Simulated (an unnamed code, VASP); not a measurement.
**One calculation of S, two programs**

File INCAR:

```
PREC = Accurate
ENCUT = 500
EDIFF = 1E-6
ISMEAR = -1
SIGMA = 0.03
LREAL = False
LASPH = True
NELM = 120
ALGO = Normal
ISIF = 2
LWAVE = False
LCHARG = False
GGA = PS
NBANDS = 9
GGA_COMPAT = False
```

File KPOINTS:

```
regular mesh
0
Gamma
  16 16 16
```

File POSCAR:

```
S
1.0
    0.0000000000      2.0201978120      2.0201978120
    2.0201978120      0.0000000000      2.0201978120
    2.0201978120      2.0201978120      0.0000000000
S
1
Direct
    0.0000000000      0.0000000000      0.0000000000
```

Input for the unnamed code:

```yaml
crystal:
  lattice:
    - [0.0, 2.020197812, 2.020197812]
    - [2.020197812, 0.0, 2.020197812]
    - [2.020197812, 2.020197812, 0.0]
  atoms:
    - { symbol: S, position: [0.0, 0.0, 0.0] }
kpoints:
  mp_grid: { grid: [16, 16, 16] }
scf:
  occupations: { method: fermi_dirac, width: 0.03 }
hamiltonian:
  xc: pbesol
  pseudopotentials: { kind: all_electron, lapw: { basis_error: 0.001 } }
output:
  forces: true
  stress: true
  eigenvalues: true
```

Change from the starting cell: functional pbesol, volume scaled by 1.04.

Alike in both runs: task single point; functional PBEsol; k mesh 16 × 16 × 16; occupations fermi-dirac, width 0.03 eV; no spin polarisation.

|  | VASP | unnamed code |
| --- | --- | --- |
| version | VASP 6.6.1 | unnamed code |
| potentials or method | VASP PAW PBE potentials, release 64 (S), cutoff 500 eV | all-electron LAPW, scalar-relativistic |

|  | VASP | unnamed code | unnamed code less VASP |
| --- | --- | --- | --- |
| pressure (GPa) | -7.8 | -7.8 | +0.03 |

VASP's potentials were made for PBE, not for PBEsol. The unnamed code ran all-electron here, and VASP with PAW potentials.
